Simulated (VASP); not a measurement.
# K3GeO (Pm-3m) in VASP: a series of runs

K3GeO is run at these levels: PBE; tasks: single point.

Program: VASP 6.6.1. These are calculated values, not measurements. Logs are shortened: lines on timing, memory, paths and dates and some standing lists are left out, and cuts for length are marked.

## (1) The cell of the first run

It takes space group Pm-3m (No. 221, cubic). The conventional cell has a = 5.381 Å, b = 5.381 Å, c = 5.381 Å, α = 90.00°, β = 90.00°, γ = 90.00°. Ge (site symmetry m-3m) has 12 K at 3.81 Å and 8 O at 4.66 Å within 5.0 Å. Within 3.5 Å of O (site symmetry m-3m) lie 6 K at 2.69 Å. Within 3.5 Å of K (site symmetry 4/mmm) lie 2 O at 2.69 Å.

## (2) Single point, PBE

Contents of INCAR:

```
ALGO     = Normal         # electronic algorithm
EDIFF    = 1E-6           # SCF threshold, eV
ENCUT    = 600            # plane-wave cutoff, eV
GGA      = PE             # functional
GGA_COMPAT= False        
ISIF     = 2              # what is computed and relaxed
ISMEAR   = -1             # smearing method
LASPH    = True           # aspherical terms in the spheres
LCHARG   = True           # write CHGCAR
LELF     = True           # ELF
LREAL    = False          # projectors in reciprocal space
LVHAR    = True         
LWAVE    = False          # write WAVECAR
NBANDS   = 32             # bands
NELM     = 120            # most SCF steps
PREC     = Accurate       # precision mode
SIGMA    = 0.1            # smearing width, eV
```

Contents of KPOINTS:

```
k-points
0
Gamma
  4 4 4
```

Contents of POSCAR:

```
K3GeO
1.0
    5.3811896271      0.0000000000      0.0000000000
    0.0000000000      5.3811896271      0.0000000000
    0.0000000000      0.0000000000      5.3811896271
Ge O K
1 1 3
Direct
    0.0000000000      0.0000000000      0.0000000000
    0.5000000000      0.5000000000      0.5000000000
    0.5000000000      0.5000000000      0.0000000000
    0.0000000000      0.5000000000      0.5000000000
    0.5000000000      0.0000000000      0.5000000000
```

Potentials or basis: VASP PAW PBE potentials, release 64 (Ge_d, O, K_sv).

Started as:

```sh
$ cat potpaw_PBE.64/Ge_d/POTCAR potpaw_PBE.64/O/POTCAR potpaw_PBE.64/K_sv/POTCAR > POTCAR
$ mpirun -np 1 vasp_std > vasp.out
```

OUTCAR:

```text
EDIFF = 1E-6
   ENCUT = 600
   GGA = PE
   ISIF = 2
   ISMEAR = -1
   LASPH = True
   LREAL = False
   NELM = 120
   PREC = Accurate

 ion  position               nearest neighbor table
   1  0.000  0.000  0.000-
   2  0.500  0.500  0.500-   3 2.69   4 2.69   5 2.69   3 2.69   5 2.69   4 2.69
   3  0.500  0.500  0.000-   2 2.69   2 2.69   5 3.81   4 3.81   4 3.81   5 3.81   5 3.81   5 3.81
                             4 3.81   4 3.81
   4  0.000  0.500  0.500-   2 2.69   2 2.69   5 3.81   3 3.81   5 3.81   3 3.81   3 3.81   5 3.81
                             3 3.81   5 3.81
   5  0.500  0.000  0.500-   2 2.69   2 2.69   4 3.81   3 3.81   3 3.81   3 3.81   4 3.81   3 3.81
                             4 3.81   4 3.81

  LATTYP: Found a simple cubic cell.
 ALAT       =     5.3811896271

  Lattice vectors:

 A1 = (   5.3811896271,   0.0000000000,   0.0000000000)
 A2 = (   0.0000000000,   5.3811896271,   0.0000000000)
 A3 = (   0.0000000000,   0.0000000000,   5.3811896271)

Analysis of symmetry for initial positions (statically):
=====================================================================
 Subroutine PRICEL returns:
 Original cell was already a primitive cell.

 Routine SETGRP: Setting up the symmetry group for a
 simple cubic supercell.

 Subroutine GETGRP returns: Found 48 space group operations
 (whereof 48 operations were pure point group operations)
 out of a pool of 48 trial point group operations.

The static configuration has the point symmetry O_h .

Analysis of symmetry for dynamics (positions and initial velocities):
=====================================================================
 Subroutine PRICEL returns:
 Original cell was already a primitive cell.

 Routine SETGRP: Setting up the symmetry group for a
 simple cubic supercell.

 Subroutine GETGRP returns: Found 48 space group operations
 (whereof 48 operations were pure point group operations)
 out of a pool of 48 trial point group operations.

The dynamic configuration has the point symmetry O_h .

 Subroutine INISYM returns: Found 48 space group operations
 (whereof 48 operations are pure point group operations),
 and found     1 'primitive' translations

----------------------------------------------------------------------------------------

                                     Primitive cell

  volume of cell :     155.8242
[... 79 lines left out ...]
   NELM   =    120;   NELMIN=  2; NELMDL= -5     # of ELM steps
   EDIFF  = 0.1E-05   stopping-criterion for ELM
   LREAL  =      F    real-space projection
   EDIFFG = 0.1E-04   stopping-criterion for IOM
   NSW    =      0    number of steps for IOM
   IBRION =     -1    ionic relax: 0-MD 1-quasi-New 2-CG
   NFREE  =      0    steps in history (QN), initial steepest desc. (CG)
   ISIF   =      2    stress and relaxation
   ISYM   =      2    0-nonsym 1-usesym 2-fastsym
   POTIM  = 0.5000    time-step for ionic-motion
   TEBEG  =    0.0;   TEEND  =   0.0 temperature during run
   PSTRESS=    0.0 pullay stress
   NELECT =      47.0000    total number of electrons
   NUPDOWN=      -1.0000    fix difference up-down
   EMIN   =  10.00;   EMAX   =-10.00  energy-range for DOS
   EFERMI =   0.00;   METHOD = LEGACY
   ISMEAR =    -1;   SIGMA  =   0.10  broadening in eV -4-tet -1-fermi 0-gaus
   EFERMI_NEDOS =   21; number of points for ismear=-14 and -15
   IALGO  =     38    algorithm
   IMIX   =      4    mixing-type and parameters
     AMIX     =   0.40;   BMIX     =  1.00
     AMIX_MAG =   1.60;   BMIX_MAG =  1.00
  volume/ion in A,a.u.               =      31.16       210.31
  Fermi-wavevector in a.u.,A,eV,Ry     =   1.097899  2.074729 16.400228  1.205383
  Thomas-Fermi vector in A             =   2.234267
   LORBIT       =      0    0 simple, 1 ext, 2 COOP (PROOUT), +10 PAW based schemes
   GGA     = PE    functional components
   LHFCALC =     F    Hartree Fock is set to
   AEXX    =    0.0000 exact exchange contribution
   IVDW    =     0    specifies the selected vdW correction
   LEPSILON=     F    determine dielectric tensor
   LRPA    =     F    only Hartree local field effects (RPA)
 non-spin polarized calculation
  energy-cutoff  :      600.00
  volume of cell :      155.82
 maximum number of plane-waves:      5248
 NGX is ok and might be reduce to    48

 number of electron      46.9999985 magnetization

 Free energy of the ion-electron system (eV)
  ---------------------------------------------------
  ext. energy  EPLUGINS =         0.00000000
  ---------------------------------------------------
  free energy    TOTEN  =       -14.17546123 eV

  energy without entropy =      -13.91581392  energy(sigma->0) =      -14.04563757

 E-fermi :   0.2209     XC(G=0):  -7.7209

 val. band max:        0.2134478147   @ k =   0.5000   0.2500   0.0000
 cond. band min:       0.2551118225   @ k =   0.5000   0.5000   0.2500
 fundamental gap:      0.0416640078
 Fermi energy:         0.2209412561

 k-point     1 :       0.0000    0.0000    0.0000
  band No.  band energies     occupation
      1     -29.4109      2.00000
      2     -29.3469      2.00000
      3     -29.3469      2.00000
      4     -24.0524      2.00000
      5     -24.0524      2.00000
      6     -24.0524      2.00000
[... 339 lines left out ...]
     31       7.0724      0.00000
     32       7.0724      0.00000

------------------------ aborting loop because EDIFF is reached ----------------------------------------

  FORCE on cell =-STRESS in cart. coord.  units (eV):
  Direction    XX          YY          ZZ          XY          YZ          ZX
  --------------------------------------------------------------------------------------
  -------------------------------------------------------------------------------------
  Total        0.0006232      0.0006232      0.0006232      0.0000000      0.0000000     -0.0000000
  in kB        0.0064076      0.0064076      0.0064076      0.0000000      0.0000000     -0.0000000
  external PRESSURE =       0.0064076 kB  Pullay stress =       0.0000000 kB

 VOLUME and BASIS-vectors are now :
 -----------------------------------------------------------------------------
  energy-cutoff  :      600.00
  volume of cell :      155.82
      direct lattice vectors                 reciprocal lattice vectors
     5.381189627  0.000000000  0.000000000     0.185832515  0.000000000  0.000000000
     0.000000000  5.381189627  0.000000000     0.000000000  0.185832515  0.000000000
     0.000000000  0.000000000  5.381189627     0.000000000  0.000000000  0.185832515

 POSITION                                       TOTAL-FORCE (eV/Angst)
 -----------------------------------------------------------------------------------
      0.00000      0.00000      0.00000         0.000000      0.000000      0.000000
      2.69059      2.69059      2.69059         0.000000      0.000000      0.000000
      2.69059      2.69059      0.00000         0.000000      0.000000      0.000000
      0.00000      2.69059      2.69059         0.000000      0.000000      0.000000
      2.69059      0.00000      2.69059         0.000000      0.000000      0.000000
 -----------------------------------------------------------------------------------
    total drift:                                0.000000     -0.000000     -0.000000

  FREE ENERGIE OF THE ION-ELECTRON SYSTEM (eV)
  ---------------------------------------------------
  free  energy   TOTEN  =       -14.1754612280 eV

  energy  without entropy=      -13.9158139210  energy(sigma->0) =      -14.04563757
```

Wall time 1.8 min (1 thread of Intel Xeon 8481C, shared host); peak memory 0.34 GiB.

Results:

```yaml
Free_energy: -14.1755 eV
Pressure: 0.0 GPa
Band_gap_on_the_k_mesh: zero (an odd number of electrons rules out a gap without spin polarisation)
```

## (3) Single point, PBE

This run uses another cell than the first one, of 30.85 Å³/atom.

Contents of INCAR:

```
  ALGO = Normal
  EDIFF = 1E-6
  ENCUT = 600
  GGA = PE
  GGA_COMPAT = F
  ISIF = 2
  ISMEAR = -1
  LASPH = T
  LCHARG = T
  LELF = T
  LREAL = F
  LVHAR = T
  LWAVE = F
  NBANDS = 32
  NELM = 120
  PREC = Accurate
  SIGMA = 0.1
```

KPOINTS is that of step 2.

Changes to POSCAR since step 2:

```diff
@@ -2,5 +2,5 @@
 1.0
-    5.3811896271      0.0000000000      0.0000000000
-    0.0000000000      5.3811896271      0.0000000000
-    0.0000000000      0.0000000000      5.3811896271
+    5.3631922030      0.0000000000      0.0000000000
+    0.0000000000      5.3631922030      0.0000000000
+    0.0000000000      0.0000000000      5.3631922030
 Ge O K
```

Potentials or basis: VASP PAW PBE potentials, release 64 (Ge_d, O, K_sv).

Started as:

```sh
$ cat potpaw_PBE.64/Ge_d/POTCAR potpaw_PBE.64/O/POTCAR potpaw_PBE.64/K_sv/POTCAR > POTCAR
$ mpirun -np 1 vasp_std > vasp.out
```

OUTCAR:

```text
EDIFF = 1E-6
   ENCUT = 600
   GGA = PE
   ISIF = 2
   ISMEAR = -1
   LASPH = T
   LREAL = F
   NELM = 120
   PREC = Accurate

 ion  position               nearest neighbor table
   1  0.000  0.000  0.000-
   2  0.500  0.500  0.500-   3 2.68   4 2.68   5 2.68   3 2.68   5 2.68   4 2.68
   3  0.500  0.500  0.000-   2 2.68   2 2.68   5 3.79   4 3.79   4 3.79   5 3.79   5 3.79   5 3.79
                             4 3.79   4 3.79
   4  0.000  0.500  0.500-   2 2.68   2 2.68   5 3.79   3 3.79   5 3.79   3 3.79   3 3.79   5 3.79
[... 540 lines left out ...]
  -------------------------------------------------------------------------------------
  Total        0.1776637      0.1776637      0.1776637      0.0000000      0.0000000     -0.0000000
  in kB        1.8451815      1.8451815      1.8451815      0.0000000      0.0000000     -0.0000000
  external PRESSURE =       1.8451815 kB  Pullay stress =       0.0000000 kB

 VOLUME and BASIS-vectors are now :
 -----------------------------------------------------------------------------
  energy-cutoff  :      600.00
  volume of cell :      154.27
      direct lattice vectors                 reciprocal lattice vectors
     5.363192203  0.000000000  0.000000000     0.186456118  0.000000000  0.000000000
     0.000000000  5.363192203  0.000000000     0.000000000  0.186456118  0.000000000
     0.000000000  0.000000000  5.363192203     0.000000000  0.000000000  0.186456118

 POSITION                                       TOTAL-FORCE (eV/Angst)
 -----------------------------------------------------------------------------------
      0.00000      0.00000      0.00000         0.000000      0.000000      0.000000
      2.68160      2.68160      2.68160         0.000000      0.000000      0.000000
      2.68160      2.68160      0.00000         0.000000      0.000000      0.000000
      0.00000      2.68160      2.68160         0.000000      0.000000      0.000000
      2.68160      0.00000      2.68160         0.000000      0.000000      0.000000
 -----------------------------------------------------------------------------------
    total drift:                                0.000000     -0.000000     -0.000000

  FREE ENERGIE OF THE ION-ELECTRON SYSTEM (eV)
  ---------------------------------------------------
  free  energy   TOTEN  =       -14.1741776466 eV

  energy  without entropy=      -13.9147477561  energy(sigma->0) =      -14.04446270
```

It took 89 s on 1 thread of Intel Xeon (Emerald Rapids), shared host; peak memory 0.35 GiB.

What came out:

```
Free energy            : -14.1742 eV
Pressure               : 0.2 GPa
Band gap on the k mesh : zero (an odd number of electrons rules out a gap without spin polarisation)
```

Levels at points of the mesh, in eV from the Fermi level:
```csv
k point,band 19,band 20,band 21,band 22,band 23,band 24,band 25,band 26,band 27,band 28
"(0.00, 0.00, 0.00)",-7.37,-0.28,-0.28,-0.28,0.58,0.58,0.58,2.27,3.03,3.03
"(0.50, 0.00, 0.00)",-7.22,-0.91,-0.79,-0.28,-0.28,0.33,0.33,3.49,3.89,5.64
"(0.50, 0.50, 0.00)",-7.16,-1.12,-1.12,-0.33,-0.21,-0.21,0.26,4.06,4.54,5.56
"(0.50, 0.50, 0.50)",-7.18,-0.96,-0.96,-0.96,-0.15,-0.15,-0.15,4.04,4.04,4.04
```

The gap in the log of VASP goes by the Fermi energy; the results here count the filled bands.